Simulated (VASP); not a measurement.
**NiO2: single point with PBEsol**

NiO2:

```
Ni O
1.0
     2.74782    0.00000    0.00000
    -1.37391    2.37968    0.00000
     0.00000    0.00000    5.10436
Ni O
1 2
Cartesian
  0.0000 0.0000 2.5522
  1.3739 0.7932 3.5101
  0.0000 1.5865 1.5943
```

This cell differs from its parent crystal: c/a of the conventional cell at fixed volume 1.8576.

| Item | Value |
| --- | --- |
| Program | VASP 6.6.1 |
| Task | single point |
| Functional | PBEsol |
| Potentials or basis | VASP PAW PBE potentials, release 64 (Ni_sv_GW, O) |
| Cutoff | 700 eV |
| k mesh | 12 × 12 × 6 |
| Occupations | gaussian, width 0.05 eV |
| Spin | no spin polarisation |

- Pressure: 2.5 GPa
- Largest force: 0.103 eV/Å
- Band gap on the k mesh: 1.14 eV (least direct gap 1.34 eV)

Forces in eV/Å, atoms in the order of the input:
```
Ni   0.000  0.000  0.000
O    0.000  0.000 -0.103
O    0.000  0.000  0.103
```

Stress tensor (GPa, compression positive):
```
 4.48  0.00  0.00
 0.00  4.48  0.00
 0.00  0.00 -1.60
```

Levels at points of the mesh, in eV from the valence-band top:
| k point | band 11 | band 12 | band 13 | band 14 | band 15 | band 16 | band 17 | band 18 | band 19 | band 20 |
| --- | --- | --- | --- | --- | --- | --- | --- | --- | --- | --- |
| (0.00, 0.00, 0.00) | -2.14 | -1.11 | -1.02 | -1.02 | -0.32 | 2.39 | 2.39 | 7.64 | 11.19 | 13.36 |
| (0.50, 0.00, 0.00) | -2.70 | -2.08 | -1.67 | -1.65 | -0.95 | 1.79 | 2.29 | 12.46 | 13.61 | 13.84 |
| (0.00, 0.00, 0.50) | -2.14 | -1.84 | -1.03 | -1.03 | -0.12 | 2.40 | 2.40 | 9.52 | 9.72 | 12.72 |
| (0.50, 0.00, 0.50) | -2.68 | -1.81 | -1.67 | -1.67 | -0.99 | 1.79 | 2.26 | 11.90 | 12.97 | 14.64 |

It took 69 s on 1 thread of AMD EPYC 9R45 96-Core Processor (Zen 5), with other jobs on the host, peak memory 0.24 GiB.

Caveat: the stress differs along the axes, from -2 to 4 GPa; the PAW data sets were made with another functional, which shifts forces and pressure a little; the run has no spin polarisation. A k mesh can miss the band edges.
